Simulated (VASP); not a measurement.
# Cu2O (Pn-3m) in VASP: single point with PBE

Aim: the single point of Cu2O with PBE.

Program: VASP 6.6.1. These are calculated values, not measurements. Logs are shortened: lines on timing, memory, paths and dates and some standing lists are left out, and cuts for length are marked.

**1. The cell of the first run**

Symmetry: Pn-3m, No. 224, cubic system. The conventional cell has a = 4.424 Å, b = 4.424 Å, c = 4.424 Å, α = 90.00°, β = 90.00°, γ = 90.00°. Within 2.5 Å of Cu (site symmetry -3m) lie 2 O at 1.92 Å. O (site symmetry -43m) has 4 Cu at 1.92 Å within 2.5 Å.

**2. Single point, PBE (14.43 Å³/atom)**

File INCAR:

```
SYSTEM = Cu2O
PREC = Accurate
ENCUT = 600
EDIFF = 1E-6
ISMEAR = 0
SIGMA = 0.02
LREAL = .FALSE.
LASPH = .TRUE.
NELM = 120
ALGO = Normal
ISIF = 2
LWAVE = .FALSE.
LCHARG = .FALSE.
GGA = PE
NBANDS = 37
GGA_COMPAT = .FALSE.
```

File KPOINTS:

```
Automatic mesh
0
G
  8 8 8
  0 0 0
```

File POSCAR:

```
Cu2O
1.0
    4.4236433746      0.0000000000      0.0000000000
    0.0000000000      4.4236433746      0.0000000000
    0.0000000000      0.0000000000      4.4236433746
Cu O
4 2
Direct
    0.2500000000      0.2500000000      0.2500000000
    0.2500000000      0.7500000000      0.7500000000
    0.7500000000      0.7500000000      0.2500000000
    0.7500000000      0.2500000000      0.7500000000
    0.0000000000      0.0000000000      0.0000000000
    0.5000000000      0.5000000000      0.5000000000
```

Potentials or basis: VASP PAW PBE potentials, release 64 (Cu, O).

Launch:

```sh
cat potpaw_PBE.64/Cu/POTCAR potpaw_PBE.64/O/POTCAR > POTCAR
mpirun -np 1 vasp_std > vasp.out
```

OUTCAR:

```text
SYSTEM = Cu2O
   PREC = Accurate
   ENCUT = 600
   EDIFF = 1E-6
   ISMEAR = 0
   LREAL = .FALSE.
   LASPH = .TRUE.
   NELM = 120
   ISIF = 2
   GGA = PE

 ion  position               nearest neighbor table
   1  0.250  0.250  0.250-   5 1.92   6 1.92
   2  0.250  0.750  0.750-   5 1.92   6 1.92
   3  0.750  0.750  0.250-   5 1.92   6 1.92
   4  0.750  0.250  0.750-   5 1.92   6 1.92
   5  0.000  0.000  0.000-   1 1.92   2 1.92   3 1.92   4 1.92
   6  0.500  0.500  0.500-   1 1.92   2 1.92   3 1.92   4 1.92

  LATTYP: Found a simple cubic cell.
 ALAT       =     4.4236433746

  Lattice vectors:

 A1 = (   4.4236433746,   0.0000000000,   0.0000000000)
 A2 = (   0.0000000000,   4.4236433746,   0.0000000000)
 A3 = (   0.0000000000,   0.0000000000,   4.4236433746)

Analysis of symmetry for initial positions (statically):
=====================================================================
 Subroutine PRICEL returns:
 Original cell was already a primitive cell.

 Routine SETGRP: Setting up the symmetry group for a
 simple cubic supercell.

 Subroutine GETGRP returns: Found 48 space group operations
 (whereof 24 operations were pure point group operations)
 out of a pool of 48 trial point group operations.

The static configuration has the point symmetry T_d .
 The point group associated with its full space group is O_h .

Analysis of symmetry for dynamics (positions and initial velocities):
=====================================================================
 Subroutine PRICEL returns:
 Original cell was already a primitive cell.

 Routine SETGRP: Setting up the symmetry group for a
 simple cubic supercell.

 Subroutine GETGRP returns: Found 48 space group operations
 (whereof 24 operations were pure point group operations)
 out of a pool of 48 trial point group operations.

The dynamic configuration has the point symmetry T_d .
 The point group associated with its full space group is O_h .

 Subroutine INISYM returns: Found 48 space group operations
 (whereof 24 operations are pure point group operations),
 and found     1 'primitive' translations

----------------------------------------------------------------------------------------

                                     Primitive cell

  volume of cell :      86.5646

  direct lattice vectors                    reciprocal lattice vectors
     4.423643375  0.000000000  0.000000000     0.226058006  0.000000000  0.000000000
     0.000000000  4.423643375  0.000000000     0.000000000  0.226058006  0.000000000
[... 99 lines left out ...]
   ISIF   =      2    stress and relaxation
   ISYM   =      2    0-nonsym 1-usesym 2-fastsym
   POTIM  = 0.5000    time-step for ionic-motion
   TEBEG  =    0.0;   TEEND  =   0.0 temperature during run
   PSTRESS=    0.0 pullay stress
   NELECT =      56.0000    total number of electrons
   NUPDOWN=      -1.0000    fix difference up-down
   EMIN   =  10.00;   EMAX   =-10.00  energy-range for DOS
   EFERMI =   0.00;   METHOD = LEGACY
   ISMEAR =     0;   SIGMA  =   0.02  broadening in eV -4-tet -1-fermi 0-gaus
   EFERMI_NEDOS =   21; number of points for ismear=-14 and -15
   IALGO  =     38    algorithm
   IMIX   =      4    mixing-type and parameters
     AMIX     =   0.40;   BMIX     =  1.00
     AMIX_MAG =   1.60;   BMIX_MAG =  1.00
  volume/ion in A,a.u.               =      14.43        97.36
  Fermi-wavevector in a.u.,A,eV,Ry     =   1.415872  2.675611 27.275520  2.004694
  Thomas-Fermi vector in A             =   2.537266
   LORBIT       =      0    0 simple, 1 ext, 2 COOP (PROOUT), +10 PAW based schemes
   GGA     = PE    functional components
   LHFCALC =     F    Hartree Fock is set to
   AEXX    =    0.0000 exact exchange contribution
   IVDW    =     0    specifies the selected vdW correction
   LEPSILON=     F    determine dielectric tensor
   LRPA    =     F    only Hartree local field effects (RPA)
 non-spin polarized calculation
 Gauss-broadening in eV      SIGMA  =   0.02
  energy-cutoff  :      600.00
  volume of cell :       86.56
 maximum number of plane-waves:      2945
 NGX is ok and might be reduce to    36

 number of electron      56.0000028 magnetization

 Free energy of the ion-electron system (eV)
  ---------------------------------------------------
  ext. energy  EPLUGINS =         0.00000000
  ---------------------------------------------------
  free energy    TOTEN  =       -27.13644916 eV

  energy without entropy =      -27.13644916  energy(sigma->0) =      -27.13644916

 E-fermi :   3.6643     XC(G=0): -10.4470

 val. band max:        3.5749905636   @ k =   0.0000   0.0000   0.0000
 cond. band min:       3.8892077725   @ k =   0.0000   0.0000   0.0000
 fundamental gap:      0.3142172089
 Fermi energy:         3.6642525664

 k-point     1 :       0.0000    0.0000    0.0000
  band No.  band energies     occupation
      1     -15.7004      2.00000
      2     -15.1554      2.00000
      3      -2.7474      2.00000
      4      -2.7474      2.00000
      5      -2.7474      2.00000
      6      -0.6263      2.00000
[... 949 lines left out ...]
     36      12.3737      0.00000
     37      13.4056      0.00000

 [... further k-points ...]

------------------------ aborting loop because EDIFF is reached ----------------------------------------

  FORCE on cell =-STRESS in cart. coord.  units (eV):
  Direction    XX          YY          ZZ          XY          YZ          ZX
  --------------------------------------------------------------------------------------
  -------------------------------------------------------------------------------------
  Total       -4.0025534     -4.0025534     -4.0025534      0.0000000      0.0000000     -0.0000000
  in kB      -74.0810954    -74.0810954    -74.0810954      0.0000000      0.0000000     -0.0000000
  external PRESSURE =     -74.0810954 kB  Pullay stress =       0.0000000 kB

 VOLUME and BASIS-vectors are now :
 -----------------------------------------------------------------------------
  energy-cutoff  :      600.00
  volume of cell :       86.56
      direct lattice vectors                 reciprocal lattice vectors
     4.423643375  0.000000000  0.000000000     0.226058006  0.000000000  0.000000000
     0.000000000  4.423643375  0.000000000     0.000000000  0.226058006  0.000000000
     0.000000000  0.000000000  4.423643375     0.000000000  0.000000000  0.226058006

 POSITION                                       TOTAL-FORCE (eV/Angst)
 -----------------------------------------------------------------------------------
      1.10591      1.10591      1.10591         0.000000      0.000000     -0.000000
      1.10591      3.31773      3.31773         0.000000     -0.000000     -0.000000
      3.31773      3.31773      1.10591         0.000000     -0.000000      0.000000
      3.31773      1.10591      3.31773        -0.000000      0.000000      0.000000
      0.00000      0.00000      0.00000        -0.000000      0.000000     -0.000000
      2.21182      2.21182      2.21182        -0.000000      0.000000     -0.000000
 -----------------------------------------------------------------------------------
    total drift:                                0.000000      0.000000      0.000000

  FREE ENERGIE OF THE ION-ELECTRON SYSTEM (eV)
  ---------------------------------------------------
  free  energy   TOTEN  =       -27.1364491568 eV

  energy  without entropy=      -27.1364491568  energy(sigma->0) =      -27.13644916
```

OSZICAR:

```text
N       E                     dE             d eps       ncg     rms          rms(c)
DAV:   1     0.554750637729E+03    0.55475E+03   -0.27088E+04  2598   0.255E+03
DAV:   2     0.668559076029E+02   -0.48789E+03   -0.46516E+03  2590   0.465E+02
DAV:   3    -0.263396118756E+02   -0.93196E+02   -0.88084E+02  3367   0.219E+02
DAV:   4    -0.329717154580E+02   -0.66321E+01   -0.65298E+01  3860   0.640E+01
DAV:   5    -0.330338662772E+02   -0.62151E-01   -0.62121E-01  3462   0.848E+00    0.180E+01
DAV:   6    -0.306781102617E+02    0.23558E+01   -0.53903E+01  3476   0.131E+02    0.132E+01
DAV:   7    -0.270454098012E+02    0.36327E+01   -0.13640E+01  3359   0.904E+01    0.326E+00
DAV:   8    -0.271673453643E+02   -0.12194E+00   -0.20817E+00  3094   0.786E+00    0.152E+00
DAV:   9    -0.271484260913E+02    0.18919E-01   -0.15523E-01  3461   0.484E+00    0.843E-01
DAV:  10    -0.271375087166E+02    0.10917E-01   -0.58356E-02  3651   0.386E+00    0.299E-01
DAV:  11    -0.271365105230E+02    0.99819E-03   -0.70024E-03  4114   0.921E-01    0.731E-02
DAV:  12    -0.271364442461E+02    0.66277E-04   -0.85781E-04  3425   0.301E-01    0.251E-02
DAV:  13    -0.271364504703E+02   -0.62242E-05   -0.13278E-04  3492   0.194E-01    0.102E-02
DAV:  14    -0.271364492544E+02    0.12159E-05   -0.15861E-05  3201   0.781E-02    0.291E-03
DAV:  15    -0.271364491568E+02    0.97616E-07   -0.22490E-06  1784   0.216E-02
   1 F= -.27136449E+02 E0= -.27136449E+02  d E =-.147727E-12
```

Run time: 96 s. Hardware: 1 thread of Intel Xeon Platinum 8259CL at 2.50GHz (Skylake/Cascade Lake), shared host; peak memory 0.26 GiB.

Results:

```yaml
Free_energy: -27.1364 eV
Pressure: -7.4 GPa
Band_gap_on_the_k_mesh: 0.31 eV
```

Levels at points of the mesh, in eV from the valence-band top:
```csv
k point,band 26,band 27,band 28,band 29,band 30,band 31
"(0.00, 0.00, 0.00)",0.00,0.00,0.00,0.31,1.62,1.62
"(0.50, 0.00, 0.00)",-1.01,-0.33,-0.33,2.02,2.02,4.29
"(0.50, 0.50, 0.00)",-1.02,-0.55,-0.55,1.87,1.87,3.65
"(0.50, 0.50, 0.50)",-0.48,-0.48,-0.48,2.63,2.63,2.63
```

Caveat: the cell stands under tension; semilocal functionals underestimate gaps, and a narrow one can read as zero.
